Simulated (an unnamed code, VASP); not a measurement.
## Two plane-wave programs on TiAl2

The input INCAR:

```
SYSTEM = TiAl2
PREC     = Accurate       ! precision mode
ENCUT    = 520            ! plane-wave cutoff, eV
EDIFF    = 1E-6           ! SCF threshold, eV
ISMEAR   = 0              ! smearing method
SIGMA    = 0.15           ! smearing width, eV
LREAL    = .False.        ! projectors in reciprocal space
LASPH    = .True.         ! aspherical terms in the spheres
NELM     = 100            ! most SCF steps
ALGO     = Fast           ! electronic algorithm
ISIF     = 2              ! what is computed and relaxed
LWAVE    = .False.        ! write WAVECAR
LCHARG   = .True.         ! write CHGCAR
GGA      = PS             ! functional
LELF     = .True.         ! ELF
LVHAR    = .True.       
NBANDS   = 27             ! bands
```

Contents of KPOINTS:

```
regular mesh
0
Gamma
  14 14 12
  0 0 0
```

POSCAR

```
TiAl2
1.0
    1.8528172424     -5.7249628382      0.0000000000
    1.8528172424      5.7249628382      0.0000000000
    0.0000000000      0.0000000000      4.1710462271
Ti Al
2 4
Direct
    0.6562199823      0.3437800177      0.0000000000
    0.3437800177      0.6562199823      0.0000000000
    0.0000000000      0.0000000000      0.0000000000
    0.8270962381      0.1729037619      0.5000000000
    0.1729037619      0.8270962381      0.5000000000
    0.5000000000      0.5000000000      0.5000000000
```

Input for the unnamed code:

```yaml
crystal:
  lattice:
    - [1.8528172424, -5.7249628382, 0.0]
    - [1.8528172424, 5.7249628382, 0.0]
    - [0.0, 0.0, 4.1710462271]
  atoms:
    - { symbol: Ti, position: [0.6562199823, 0.3437800177, 0.0] }
    - { symbol: Ti, position: [0.3437800177, 0.6562199823, 0.0] }
    - { symbol: Al, position: [0.0, 0.0, 0.0] }
    - { symbol: Al, position: [0.8270962381, 0.1729037619, 0.5] }
    - { symbol: Al, position: [0.1729037619, 0.8270962381, 0.5] }
    - { symbol: Al, position: [0.5, 0.5, 0.5] }
basis:
  ecutwfc: 420
kpoints:
  mp_grid: { grid: [14, 14, 12] }
hamiltonian:
  xc: pbesol
scf:
  occupations: { method: gaussian, width: 0.15 }
output:
  forces: true
  stress: true
  eigenvalues: true
```

Change from the starting cell: strain -0.050 along x and y, +0.050 along z, atoms carried along.

Alike in both runs: task single point; functional PBEsol; k mesh 14 × 14 × 12; occupations gaussian, width 0.15 eV; no spin polarisation.

|  | VASP | unnamed code |
| --- | --- | --- |
| version | VASP 6.6.1 | unnamed code |
| potentials or method | VASP PAW PBE potentials, release 64 (Ti_sv, Al) | scalar-relativistic, plane waves, PAW |
| plane-wave cutoff (eV) | 520 | 420 |
| valence electrons in the cell | 36 | 36 |

|  | VASP | unnamed code | unnamed code less VASP |
| --- | --- | --- | --- |
| gap on the k mesh at the Fermi level (eV) | none | none | - |
| pressure (GPa) | 8.0 | 7.9 | -0.11 |
| traceless stress, the component that is largest in VASP (GPa) | -11.05 | -11.05 | +0.006 |
| rms of the force components (eV/Å) | 0.187 | 0.184 | -0.0033 |

VASP's potentials were made for PBE, not for PBEsol. Atom by atom the forces differ by 0.003 eV/Å (rms over components). A gap of «none» marks a metal or a gap that the smearing closes. With one functional, cell and mesh, what is left measures potentials, basis and numerics.

Run times:

- unnamed code: 37 s of wall time on 2 threads of an Arm Neoverse N1, started by `dft run input.yaml --threads 2 --pin off --max-ram 5120MiB --backend cpu --events-out ev --progress --plain --runs-dir out`.

Each time is that of a single run on a shared host, so it is rough. A time includes anything else that the run computed. The unnamed code was a development build.
